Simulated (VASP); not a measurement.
Write the native input for VASP 6.6.1 that does the following.

```yaml
Task: relaxation of cell and atoms
Functional: PBE
Dispersion: D3(BJ)
Potentials_or_basis: VASP PAW PBE potentials, release 64 (Pt, Se)
Cutoff: 600 eV
k_mesh: 12 × 12 × 4
Occupations: fermi-dirac, width 0.02 eV
Spin: no spin polarisation
Dipole_correction: no
Further_INCAR_settings: ALGO = Normal; EDIFF = 1e-06; IBRION = 2; EDIFFG = -0.005; NSW = 80; ISIF = 3
```

The structure of PtSe2 lies in POSCAR:

```
PtSe2
1.0
    3.8527425800      0.0000000000      0.0000000000
   -1.9263712900      3.3365729485      0.0000000000
    0.0000000000      0.0000000000      6.1010316460
Pt Se
1 2
Direct
    0.0000000000      0.0000000000      0.0000000000
    0.3333333333      0.6666666667      0.2565985417
    0.6666666667      0.3333333333      0.7434014583
```

These files were run (other wordings do the same):

INCAR

```
PREC = Accurate
ENCUT = 600
EDIFF = 1E-6
ISMEAR = -1
SIGMA = 0.02
LREAL = False
LASPH = True
NELM = 100
ALGO = Normal
ISIF = 3
LWAVE = False
LCHARG = False
GGA = PE
IVDW = 12
IBRION = 2
NSW = 80
EDIFFG = -0.005
```

KPOINTS

```
Automatic mesh
0
Gamma
  12 12 4
```

Potentials or basis: VASP PAW PBE potentials, release 64 (Pt, Se).

The run is started by

```sh
$ cat potpaw_PBE.64/Pt/POTCAR potpaw_PBE.64/Se/POTCAR > POTCAR
$ mpirun -np 1 vasp_std > vasp.out
```

Results of the run:

| Item | Value |
| --- | --- |
| Relaxed volume | 19.81 Å³/atom |
| Relaxed cell | a = 3.772 Å, b = 3.772 Å, c = 4.822 Å, α = 90.00°, β = 90.00°, γ = 120.00° |
| Space group after relaxing (to 0.1 Å) | P-3m1 (No. 164) |
| Energy gained by relaxing | 378.9 meV/atom |
| Ionic steps | 21 |
| Pressure after relaxing | 0.0 GPa |
| Band gap on the k mesh | zero (bands 11 and 12 overlap by 0.82 eV) |
| Dispersion energy per atom | -0.490 eV |

Caveat: the volume moved by over 15 % at a fixed basis, so the end points are rough; spin-orbit coupling is left out, which moves the levels of the heavy elements.

Wall time 11 min on 1 thread of Intel(R) Xeon(R) Platinum 8124M CPU @ 3.00GHz (Skylake/Cascade Lake), with other jobs on the host, peak memory 0.31 GiB.
